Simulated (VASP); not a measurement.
# Be3PdCl3 (Pm-3m) in VASP: notebook

Be3PdCl3 is run at these levels: PBE; tasks: single point, relaxation of cell and atoms.

Everything below comes from runs of VASP 6.6.1. Logs are shortened: lines on timing, memory, paths and dates and some standing lists are left out, and cuts for length are marked.

## 1. The cell of the first run

The structure is cubic, space group Pm-3m (No. 221). The conventional cell has a = 4.758 Å, b = 4.758 Å, c = 4.758 Å, α = 90.00°, β = 90.00°, γ = 90.00°. Within 3.1 Å of Be (site symmetry 4/mmm) lie 2 Pd at 2.38 Å and 4 Cl at 2.38 Å. Within 3.1 Å of Pd (site symmetry m-3m) lie 6 Be at 2.38 Å. Cl (site symmetry 4/mmm) has 4 Be at 2.38 Å within 3.1 Å.

## 2. Single point, PBE

The input, INCAR:

```
SYSTEM = Be3PdCl3
PREC = Accurate
ENCUT = 600
EDIFF = 1E-6
ISMEAR = 0
SIGMA = 0.1
LREAL = .FALSE.
LASPH = .TRUE.
NELM = 120
ALGO = Normal
ISIF = 2
LWAVE = .FALSE.
LCHARG = .FALSE.
GGA = PE
NBANDS = 28
GGA_COMPAT = .FALSE.
```

The input, KPOINTS:

```
Automatic mesh
0
G
  4 4 4
  0 0 0
```

The input, POSCAR:

```
Be3PdCl3
1.0
    4.7584088811      0.0000000000      0.0000000000
    0.0000000000      4.7584088811      0.0000000000
    0.0000000000      0.0000000000      4.7584088811
Be Pd Cl
3 1 3
Direct
    0.5000000000      0.0000000000      0.0000000000
    0.0000000000      0.5000000000      0.0000000000
    0.0000000000      0.0000000000      0.5000000000
    0.0000000000      0.0000000000      0.0000000000
    0.0000000000      0.5000000000      0.5000000000
    0.5000000000      0.0000000000      0.5000000000
    0.5000000000      0.5000000000      0.0000000000
```

Potentials or basis: VASP PAW PBE potentials, release 64 (Be, Pd, Cl).

Run with:

```console
$ cat potpaw_PBE.64/Be/POTCAR potpaw_PBE.64/Pd/POTCAR potpaw_PBE.64/Cl/POTCAR > POTCAR
$ mpirun -np 1 vasp_std > vasp.out
```

OUTCAR:

```text
SYSTEM = Be3PdCl3
   PREC = Accurate
   ENCUT = 600
   EDIFF = 1E-6
   ISMEAR = 0
   LREAL = .FALSE.
   LASPH = .TRUE.
   NELM = 120
   ISIF = 2
   GGA = PE

 ion  position               nearest neighbor table
   1  0.500  0.000  0.000-   4 2.38   6 2.38   7 2.38   6 2.38   7 2.38   4 2.38
   2  0.000  0.500  0.000-   4 2.38   5 2.38   7 2.38   5 2.38   4 2.38   7 2.38
   3  0.000  0.000  0.500-   4 2.38   5 2.38   6 2.38   4 2.38   5 2.38   6 2.38
   4  0.000  0.000  0.000-   1 2.38   2 2.38   3 2.38   3 2.38   2 2.38   1 2.38
   5  0.000  0.500  0.500-   2 2.38   3 2.38   2 2.38   3 2.38
   6  0.500  0.000  0.500-   1 2.38   3 2.38   1 2.38   3 2.38
   7  0.500  0.500  0.000-   1 2.38   2 2.38   1 2.38   2 2.38

  LATTYP: Found a simple cubic cell.
 ALAT       =     4.7584088811

  Lattice vectors:

 A1 = (   4.7584088811,   0.0000000000,   0.0000000000)
 A2 = (   0.0000000000,   4.7584088811,   0.0000000000)
 A3 = (   0.0000000000,   0.0000000000,   4.7584088811)

Analysis of symmetry for initial positions (statically):
=====================================================================
 Subroutine PRICEL returns:
 Original cell was already a primitive cell.

 Routine SETGRP: Setting up the symmetry group for a
 simple cubic supercell.

 Subroutine GETGRP returns: Found 48 space group operations
 (whereof 48 operations were pure point group operations)
 out of a pool of 48 trial point group operations.

The static configuration has the point symmetry O_h .

Analysis of symmetry for dynamics (positions and initial velocities):
=====================================================================
 Subroutine PRICEL returns:
 Original cell was already a primitive cell.

 Routine SETGRP: Setting up the symmetry group for a
 simple cubic supercell.

 Subroutine GETGRP returns: Found 48 space group operations
 (whereof 48 operations were pure point group operations)
 out of a pool of 48 trial point group operations.

The dynamic configuration has the point symmetry O_h .

 Subroutine INISYM returns: Found 48 space group operations
 (whereof 48 operations are pure point group operations),
 and found     1 'primitive' translations

----------------------------------------------------------------------------------------

                                     Primitive cell

[... 86 lines left out ...]
   LREAL  =      F    real-space projection
   EDIFFG = 0.1E-04   stopping-criterion for IOM
   NSW    =      0    number of steps for IOM
   IBRION =     -1    ionic relax: 0-MD 1-quasi-New 2-CG
   NFREE  =      0    steps in history (QN), initial steepest desc. (CG)
   ISIF   =      2    stress and relaxation
   ISYM   =      2    0-nonsym 1-usesym 2-fastsym
   POTIM  = 0.5000    time-step for ionic-motion
   TEBEG  =    0.0;   TEEND  =   0.0 temperature during run
   PSTRESS=    0.0 pullay stress
   NELECT =      37.0000    total number of electrons
   NUPDOWN=      -1.0000    fix difference up-down
   EMIN   =  10.00;   EMAX   =-10.00  energy-range for DOS
   EFERMI =   0.00;   METHOD = LEGACY
   ISMEAR =     0;   SIGMA  =   0.10  broadening in eV -4-tet -1-fermi 0-gaus
   EFERMI_NEDOS =   21; number of points for ismear=-14 and -15
   IALGO  =     38    algorithm
   IMIX   =      4    mixing-type and parameters
     AMIX     =   0.40;   BMIX     =  1.00
     AMIX_MAG =   1.60;   BMIX_MAG =  1.00
  volume/ion in A,a.u.               =      15.39       103.87
  Fermi-wavevector in a.u.,A,eV,Ry     =   1.146429  2.166436 17.882115  1.314298
  Thomas-Fermi vector in A             =   2.283113
   LORBIT       =      0    0 simple, 1 ext, 2 COOP (PROOUT), +10 PAW based schemes
   GGA     = PE    functional components
   LHFCALC =     F    Hartree Fock is set to
   AEXX    =    0.0000 exact exchange contribution
   IVDW    =     0    specifies the selected vdW correction
   LEPSILON=     F    determine dielectric tensor
   LRPA    =     F    only Hartree local field effects (RPA)
 non-spin polarized calculation
 Gauss-broadening in eV      SIGMA  =   0.10
  energy-cutoff  :      600.00
  volume of cell :      107.74
 maximum number of plane-waves:      3695
 NGX is ok and might be reduce to    40
   NGX = 19   NGY = 19   NGZ = 19

 number of electron      37.0000000 magnetization

 Free energy of the ion-electron system (eV)
  ---------------------------------------------------
  ext. energy  EPLUGINS =         0.00000000
  ---------------------------------------------------
  free energy    TOTEN  =       -23.27477325 eV

  energy without entropy =      -23.26332311  energy(sigma->0) =      -23.26904818

 E-fermi :   6.1175     XC(G=0): -10.0585

 val. band max:        5.9042715382   @ k =   0.5000   0.5000   0.0000
 cond. band min:       6.1199261298   @ k =   0.2500   0.2500   0.0000
 fundamental gap:      0.2156545915
 Fermi energy:         6.1175219175

 k-point     1 :       0.0000    0.0000    0.0000
  band No.  band energies     occupation
      1     -11.6985      2.00000
      2     -10.4993      2.00000
      3     -10.4993      2.00000
      4      -1.2446      2.00000
      5      -1.2446      2.00000
      6      -1.2446      2.00000
[... 299 lines left out ...]
     27       9.6637      0.00000
     28      13.1416      0.00000

------------------------ aborting loop because EDIFF is reached ----------------------------------------

  FORCE on cell =-STRESS in cart. coord.  units (eV):
  Direction    XX          YY          ZZ          XY          YZ          ZX
  --------------------------------------------------------------------------------------
  -------------------------------------------------------------------------------------
  Total       -0.1036420     -0.1036420     -0.1036420     -0.0000000      0.0000000     -0.0000000
  in kB       -1.5412075     -1.5412075     -1.5412075     -0.0000000      0.0000000     -0.0000000
  external PRESSURE =      -1.5412075 kB  Pullay stress =       0.0000000 kB

 VOLUME and BASIS-vectors are now :
 -----------------------------------------------------------------------------
  energy-cutoff  :      600.00
  volume of cell :      107.74
      direct lattice vectors                 reciprocal lattice vectors
     4.758408881  0.000000000  0.000000000     0.210154282  0.000000000  0.000000000
     0.000000000  4.758408881  0.000000000     0.000000000  0.210154282  0.000000000
     0.000000000  0.000000000  4.758408881     0.000000000  0.000000000  0.210154282

 POSITION                                       TOTAL-FORCE (eV/Angst)
 -----------------------------------------------------------------------------------
      2.37920      0.00000      0.00000         0.000000      0.000000      0.000000
      0.00000      2.37920      0.00000         0.000000      0.000000      0.000000
      0.00000      0.00000      2.37920         0.000000      0.000000      0.000000
      0.00000      0.00000      0.00000         0.000000      0.000000      0.000000
      0.00000      2.37920      2.37920         0.000000      0.000000      0.000000
      2.37920      0.00000      2.37920         0.000000      0.000000      0.000000
      2.37920      2.37920      0.00000         0.000000      0.000000      0.000000
 -----------------------------------------------------------------------------------
    total drift:                                0.000000      0.000000     -0.000000

  FREE ENERGIE OF THE ION-ELECTRON SYSTEM (eV)
  ---------------------------------------------------
  free  energy   TOTEN  =       -23.2747732476 eV

  energy  without entropy=      -23.2633231063  energy(sigma->0) =      -23.26904818
```

stdout:

```text
POSCAR found type information on POSCAR BePdCl
 POSCAR found :  3 types and       7 ions
 scaLAPACK will be used
 LDA part: xc-table for (Slater+PW92), standard interpolation
 POSCAR, INCAR and KPOINTS ok, starting setup
 FFT: planning ... GRIDC
 FFT: planning ... GRID_SOFT
 FFT: planning ... GRID
 WAVECAR not read
 entering main loop
```

It took 17 s on 1 thread of Intel Xeon 6975P-C (Granite Rapids), shared host; peak memory 0.25 GiB.

What came out:

```
Free energy            : -23.2748 eV
Pressure               : -0.2 GPa
Band gap on the k mesh : zero (an odd number of electrons rules out a gap without spin polarisation)
```

Caveat: an odd number of electrons without spin polarisation forces a metal; a magnetic or distorted state may lie lower.

[end of part 1 of 2]
